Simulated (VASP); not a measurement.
# SiC (F-43m) in VASP: further runs

The runs below take SiC through single point, relaxation of cell and atoms, with r2SCAN+rVV10.

Everything below comes from runs of VASP 6.6.1. Logs are shortened: lines on timing, memory, paths and dates and some standing lists are left out, and cuts for length are marked.

**1. The cell of the first run**

Symmetry: F-43m, No. 216, cubic system. The conventional cell has a = 4.360 Å, b = 4.360 Å, c = 4.360 Å, α = 90.00°, β = 90.00°, γ = 90.00°. Within 2.5 Å of Si (site symmetry -43m) lie 4 C at 1.89 Å. Within 2.5 Å of C (site symmetry -43m) lie 4 Si at 1.89 Å.

**2. Single point, r2SCAN+rVV10**

POSCAR

```
SiC
1.0
    0.0000000000      2.1800000000      2.1800000000
    2.1800000000      0.0000000000      2.1800000000
    2.1800000000      2.1800000000      0.0000000000
Si C
1 1
Direct
    0.0000000000      0.0000000000      0.0000000000
    0.2500000000      0.2500000000      0.2500000000
```

INCAR.step1

```
PREC     = Accurate       # precision mode
ENCUT    = 660            # plane-wave cutoff, eV
ISMEAR   = 0              # smearing method
SIGMA    = 0.1            # smearing width, eV
LREAL    = False          # projectors in reciprocal space
LASPH    = True           # aspherical terms in the spheres
NELM     = 120            # most SCF steps
NBANDS   = 11             # bands
GGA      = PE             # functional
ALGO     = Normal         # electronic algorithm
EDIFF    = 1E-5           # SCF threshold, eV
LWAVE    = True           # write WAVECAR
LCHARG   = False          # write CHGCAR
GGA_COMPAT= False
```

INCAR.step2

```
PREC     = Accurate       # precision mode
ENCUT    = 660            # plane-wave cutoff, eV
EDIFF    = 1E-6           # SCF threshold, eV
ISMEAR   = 0              # smearing method
SIGMA    = 0.1            # smearing width, eV
LREAL    = False          # projectors in reciprocal space
LASPH    = True           # aspherical terms in the spheres
NELM     = 120            # most SCF steps
ALGO     = Normal         # electronic algorithm
ISIF     = 2              # what is computed and relaxed
LWAVE    = False          # write WAVECAR
LCHARG   = True           # write CHGCAR
METAGGA  = R2SCAN         # meta-GGA
LMIXTAU  = True         
LUSE_VDW = True         
IVDW_NL  = 2            
BPARAM   = 11.95        
CPARAM   = 0.0093       
LELF     = True           # ELF
LVHAR    = True         
NBANDS   = 11             # bands
ISTART   = 1            
GGA_COMPAT= False
```

KPOINTS

```
regular mesh
0
Gamma
  8 8 8
```

Potentials or basis: VASP PAW PBE potentials, release 64 (Si, C).

Command:

```bash
> cat potpaw_PBE.64/Si/POTCAR potpaw_PBE.64/C/POTCAR > POTCAR
> cp INCAR.step1 INCAR
> mpirun -np 1 vasp_std > vasp.out
> cp INCAR.step2 INCAR
> mpirun -np 1 vasp_std > vasp.out
```

OUTCAR:

```text
PREC = Accurate
   ENCUT = 660
   EDIFF = 1E-6
   ISMEAR = 0
   LREAL = False
   LASPH = True
   NELM = 120
   ISIF = 2
   METAGGA = R2SCAN
   IVDW_NL = 2
   BPARAM = 11.95
   ISTART = 1

 ion  position               nearest neighbor table
   1  0.000  0.000  0.000-   2 1.89   2 1.89   2 1.89   2 1.89
   2  0.250  0.250  0.250-   1 1.89   1 1.89   1 1.89   1 1.89

  LATTYP: Found a face centered cubic cell.
 ALAT       =     4.3600000000

  Lattice vectors:

 A1 = (   0.0000000000,   2.1800000000,   2.1800000000)
 A2 = (   2.1800000000,   0.0000000000,   2.1800000000)
 A3 = (   2.1800000000,   2.1800000000,   0.0000000000)

Analysis of symmetry for initial positions (statically):
=====================================================================
 Subroutine PRICEL returns:
 Original cell was already a primitive cell.

 Routine SETGRP: Setting up the symmetry group for a
 face centered cubic supercell.

 Subroutine GETGRP returns: Found 24 space group operations
 (whereof 24 operations were pure point group operations)
 out of a pool of 48 trial point group operations.

The static configuration has the point symmetry T_d .

Analysis of symmetry for dynamics (positions and initial velocities):
=====================================================================
 Subroutine PRICEL returns:
 Original cell was already a primitive cell.

 Routine SETGRP: Setting up the symmetry group for a
 face centered cubic supercell.

 Subroutine GETGRP returns: Found 24 space group operations
 (whereof 24 operations were pure point group operations)
 out of a pool of 48 trial point group operations.

The dynamic configuration has the point symmetry T_d .

 Subroutine INISYM returns: Found 24 space group operations
 (whereof 24 operations are pure point group operations),
 and found     1 'primitive' translations

----------------------------------------------------------------------------------------

                                     Primitive cell

  volume of cell :      20.7205

  direct lattice vectors                    reciprocal lattice vectors
     0.000000000  2.180000000  2.180000000    -0.229357798  0.229357798  0.229357798
     2.180000000  0.000000000  2.180000000     0.229357798 -0.229357798  0.229357798
     2.180000000  2.180000000  0.000000000     0.229357798  0.229357798 -0.229357798

  length of vectors
     3.082985566  3.082985566  3.082985566     0.397259360  0.397259360  0.397259360

[... 89 lines left out ...]
   TEBEG  =    0.0;   TEEND  =   0.0 temperature during run
   PSTRESS=    0.0 pullay stress
   NELECT =       8.0000    total number of electrons
   NUPDOWN=      -1.0000    fix difference up-down
   EMIN   =  10.00;   EMAX   =-10.00  energy-range for DOS
   EFERMI =   0.00;   METHOD = LEGACY
   ISMEAR =     0;   SIGMA  =   0.10  broadening in eV -4-tet -1-fermi 0-gaus
   EFERMI_NEDOS =   21; number of points for ismear=-14 and -15
   IALGO  =     38    algorithm
   IMIX   =      4    mixing-type and parameters
     AMIX     =   0.40;   BMIX     =  1.00
     AMIX_MAG =   1.60;   BMIX_MAG =  1.00
  volume/ion in A,a.u.               =      10.36        69.91
  Fermi-wavevector in a.u.,A,eV,Ry     =   1.192079  2.252702 19.334588  1.421052
  Thomas-Fermi vector in A             =   2.328126
   LORBIT       =      0    0 simple, 1 ext, 2 COOP (PROOUT), +10 PAW based schemes
   METAGGA = R2SCAN    functional components
   LHFCALC =     F    Hartree Fock is set to
   AEXX    =    0.0000 exact exchange contribution
   IVDW_NL    =     2    kernel type
   BPARAM     =11.9500
   IVDW    =     0    specifies the selected vdW correction
   LEPSILON=     F    determine dielectric tensor
   LRPA    =     F    only Hartree local field effects (RPA)
 non-spin polarized calculation
 Gauss-broadening in eV      SIGMA  =   0.10
  energy-cutoff  :      660.00
  volume of cell :       20.72
 maximum number of plane-waves:       821
 NGX is ok and might be reduce to    28

 number of electron       8.0000000 magnetization

 Free energy of the ion-electron system (eV)
  ---------------------------------------------------
  ext. energy  EPLUGINS =         0.00000000
  ---------------------------------------------------
  free energy    TOTEN  =       -19.22497659 eV

  energy without entropy =      -19.22497659  energy(sigma->0) =      -19.22497659

 E-fermi :   8.4559     XC(G=0): -11.9569

 val. band max:        7.9653291216   @ k =   0.0000   0.0000   0.0000
 cond. band min:       9.6579162389   @ k =   0.5000   0.5000   0.0000
 fundamental gap:      1.6925871173
 Fermi energy:         8.4558839325

 k-point     1 :       0.0000    0.0000    0.0000
  band No.  band energies     occupation
      1      -8.2137      2.00000
      2       7.9653      2.00000
      3       7.9653      2.00000
      4       7.9653      2.00000
      5      14.7583      0.00000
      6      15.7945      0.00000
      7      15.7945      0.00000
      8      15.7945      0.00000
      9      23.1584      0.00000
     10      23.1584      0.00000
     11      25.6476      0.00000
[... 309 lines left out ...]
 k-point    24 :      -0.3750    0.2500    0.1250
  band No.  band energies     occupation
      1      -3.9265      2.00000
      2      -0.1262      2.00000
      3       4.1118      2.00000
      4       5.6172      2.00000
      5      13.7162      0.00000
      6      15.7948      0.00000
      7      18.8418      0.00000
      8      19.7893      0.00000
      9      22.2693      0.00000
     10      25.1868      0.00000
     11      28.4477      0.00000

 [... further k-points ...]

------------------------ aborting loop because EDIFF is reached ----------------------------------------

  FORCE on cell =-STRESS in cart. coord.  units (eV):
  Direction    XX          YY          ZZ          XY          YZ          ZX
  --------------------------------------------------------------------------------------
  -------------------------------------------------------------------------------------
  Total       -0.1997973     -0.1997973     -0.1997973      0.0000000      0.0000000     -0.0000000
  in kB      -15.4490100    -15.4490100    -15.4490100      0.0000000      0.0000000     -0.0000000
  external PRESSURE =     -15.4490100 kB  Pullay stress =       0.0000000 kB

 VOLUME and BASIS-vectors are now :
 -----------------------------------------------------------------------------
  energy-cutoff  :      660.00
  volume of cell :       20.72
      direct lattice vectors                 reciprocal lattice vectors
     0.000000000  2.180000000  2.180000000    -0.229357798  0.229357798  0.229357798
     2.180000000  0.000000000  2.180000000     0.229357798 -0.229357798  0.229357798
     2.180000000  2.180000000  0.000000000     0.229357798  0.229357798 -0.229357798

 POSITION                                       TOTAL-FORCE (eV/Angst)
 -----------------------------------------------------------------------------------
      0.00000      0.00000      0.00000         0.000000      0.000000     -0.000000
      1.09000      1.09000      1.09000        -0.000000     -0.000000      0.000000
 -----------------------------------------------------------------------------------
    total drift:                               -0.000000     -0.000000     -0.000000

  FREE ENERGIE OF THE ION-ELECTRON SYSTEM (eV)
  ---------------------------------------------------
  free  energy   TOTEN  =       -19.2249765892 eV

  energy  without entropy=      -19.2249765892  energy(sigma->0) =      -19.22497659
```

OUTCAR.step1:

```text
PREC = Accurate
   ENCUT = 660
   ISMEAR = 0
   LREAL = False
   LASPH = True
[... 558 lines left out ...]
      0.00000      0.00000      0.00000        -0.000000      0.000000     -0.000000
      1.09000      1.09000      1.09000         0.000000     -0.000000      0.000000
 -----------------------------------------------------------------------------------
    total drift:                               -0.000000     -0.000000     -0.000000

  FREE ENERGIE OF THE ION-ELECTRON SYSTEM (eV)
  ---------------------------------------------------
  free  energy   TOTEN  =       -15.0605016310 eV

  energy  without entropy=      -15.0605016310  energy(sigma->0) =      -15.06050163
```

OSZICAR.step1:

```text
N       E                     dE             d eps       ncg     rms          rms(c)
DAV:   1     0.813917159473E+01    0.81392E+01   -0.45247E+03   638   0.752E+02
DAV:   2    -0.161613531712E+02   -0.24301E+02   -0.23117E+02   814   0.125E+02
DAV:   3    -0.169085758442E+02   -0.74722E+00   -0.74566E+00   793   0.186E+01
DAV:   4    -0.169114662679E+02   -0.28904E-02   -0.28900E-02   751   0.143E+00
DAV:   5    -0.169114787849E+02   -0.12517E-04   -0.12517E-04   767   0.900E-02    0.879E+00
DAV:   6    -0.151178727812E+02    0.17936E+01   -0.64828E+00   713   0.114E+01    0.388E+00
DAV:   7    -0.150680649125E+02    0.49808E-01   -0.38008E-01   770   0.353E+00    0.177E+00
DAV:   8    -0.150602734894E+02    0.77914E-02   -0.20124E-02   719   0.952E-01    0.171E-01
DAV:   9    -0.150603887683E+02   -0.11528E-03   -0.16009E-03   810   0.230E-01    0.112E-01
DAV:  10    -0.150604993696E+02   -0.11060E-03   -0.23638E-04   719   0.937E-02    0.260E-02
DAV:  11    -0.150605016310E+02   -0.22614E-05   -0.42571E-05   752   0.339E-02
   1 F= -.15060502E+02 E0= -.15060502E+02  d E =-.185012E-15
```

Run time: 85 s. Hardware: 1 thread of Intel Xeon (Emerald Rapids), shared host; peak memory 0.26 GiB.

What came out:

- Free energy: -19.2250 eV
- Pressure: -1.5 GPa
- Band gap on the k mesh: 1.69 eV (least direct gap 5.03 eV)

Caveat: the PAW data sets were made with another functional, which shifts forces and pressure a little. A k mesh can miss the band edges.

**3. Relaxation of cell and atoms, r2SCAN+rVV10**

POSCAR is that of step 2.

INCAR.step1

```
ALGO = Normal
EDIFF = 1E-5
EDIFFG = -0.005
ENCUT = 660
GGA = PE
GGA_COMPAT = F
IBRION = 2
ISIF = 3
ISMEAR = 0
LASPH = T
LCHARG = F
LREAL = F
LWAVE = T
NELM = 120
NELMIN = 4
NSW = 100
PREC = Accurate
SIGMA = 0.02
```

INCAR.step2

```
ALGO = Normal
BPARAM = 11.95
CPARAM = 0.0093
EDIFF = 1E-7
EDIFFG = -0.002
ENCUT = 660
GGA_COMPAT = F
IBRION = 2
ISIF = 3
ISMEAR = 0
ISTART = 1
IVDW_NL = 2
LASPH = T
LCHARG = F
LMIXTAU = T
LREAL = F
LUSE_VDW = T
LWAVE = F
METAGGA = R2SCAN
NELM = 120
NELMIN = 4
NSW = 100
PREC = Accurate
SIGMA = 0.02
```

KPOINTS

```
k-points
0
Gamma
  10 10 10
```

Potentials or basis: VASP PAW PBE potentials, release 64 (Si, C).

Command:

```bash
> cat potpaw_PBE.64/Si/POTCAR potpaw_PBE.64/C/POTCAR > POTCAR
> cp INCAR.step1 INCAR
> mpirun -np 1 vasp_std > vasp.out
> cp INCAR.step2 INCAR
> mpirun -np 1 vasp_std > vasp.out
```

Run time: 4.4 min. Hardware: 1 thread of Intel Xeon 8481C, shared host; peak memory 0.27 GiB.

Results (log left out):

| Property | Result |
| --- | --- |
| Free energy | -19.2266 eV |
| Relaxed volume | 10.29 Å³/atom |
| Relaxed cell | a = 3.076 Å, b = 3.076 Å, c = 3.076 Å, α = 60.00°, β = 60.00°, γ = 60.00° |
| Space group after relaxing (to 0.1 Å) | F-43m (No. 216) |
| Energy gained by relaxing | 0.3 meV/atom |
| Ionic steps | 3 |
| Pressure after relaxing | 0.0 GPa |
| Band gap on the k mesh | 1.69 eV (least direct gap 5.04 eV) |

The path:
```tsv
step	energy change (eV)	largest force (eV/Å)	pressure (GPa)	volume (Å³)
1	0.0000	0.0000	-1.56	20.72
2	0.0002	0.0000	1.80	20.42
3	-0.0007	0.0000	0.00	20.58
```

Final structure:
```
Si C
1.0
     0.00000    2.17501    2.17501
     2.17501    0.00000    2.17501
     2.17501    2.17501    0.00000
Si C
1 1
Direct
  0.00000 0.00000 0.00000
  0.25000 0.25000 0.25000
```

Levels at points of the mesh, in eV from the valence-band top:
| k point | band 2 | band 3 | band 4 | band 5 | band 6 | band 7 |
| --- | --- | --- | --- | --- | --- | --- |
| (0.00, 0.00, 0.00) | 0.00 | 0.00 | 0.00 | 6.88 | 7.88 | 7.88 |
| (0.50, 0.00, 0.00) | -8.86 | -1.11 | -1.11 | 6.03 | 7.76 | 7.76 |
| (0.50, 0.50, 0.00) | -8.08 | -3.35 | -3.35 | 1.69 | 4.82 | 15.18 |

Caveat: the PAW data sets were made with another functional, which shifts forces and pressure a little. A k mesh can miss the band edges.
